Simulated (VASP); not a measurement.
A run of VASP 6.6.1 is set up as follows.

Contents of INCAR:

```
PREC     = Accurate       # precision mode
ENCUT    = 520            # plane-wave cutoff, eV
EDIFF    = 1E-7           # SCF threshold, eV
ISMEAR   = -1             # smearing method
SIGMA    = 0.05           # smearing width, eV
LREAL    = False          # projectors in reciprocal space
LASPH    = True           # aspherical terms in the spheres
NELM     = 80             # most SCF steps
ALGO     = Normal         # electronic algorithm
ISIF     = 2              # what is computed and relaxed
LWAVE    = False          # write WAVECAR
LCHARG   = False          # write CHGCAR
NBANDS   = 16             # bands
```

File KPOINTS:

```
regular mesh
0
Gamma
  10 10 10
```

POSCAR

```
MgRh
1.0
    3.0992000000      0.0000000000      0.0000000000
    0.0000000000      3.0992000000      0.0000000000
    0.0000000000      0.0000000000      3.0992000000
Mg Rh
1 1
Direct
   -0.0600000000     -0.0600000000     -0.0600000000
    0.5600000000      0.5600000000      0.5600000000
```

Potentials or basis: VASP PAW LDA potentials, release 64 (Mg, Rh_pv).

Run with:

```bash
$ cat potpaw_LDA.64/Mg/POTCAR potpaw_LDA.64/Rh_pv/POTCAR > POTCAR
$ mpirun -np 1 vasp_std > vasp.out
```

**Question.** Estimate the pressure.

**Answer.** 14.4 GPa.

**Question.** Predict the largest force.

**Answer.** 6.782 eV/Å.

Forces in eV/Å, atoms in the order of the input:
```
Mg   3.916  3.916  3.916
Rh  -3.916 -3.916 -3.916
```

Caveat: the cell differs from its parent crystal (shortest bond scaled by 0.76, level accurate); forces of over 1 eV/Å act on the atoms, so gaps and moduli don't describe the material at rest.

Run time: the LDA single point behind this (2 atoms in its input) took 62 s of wall time on one MPI rank of AMD EPYC 7R43 (Zen 3). The host was shared with other jobs.
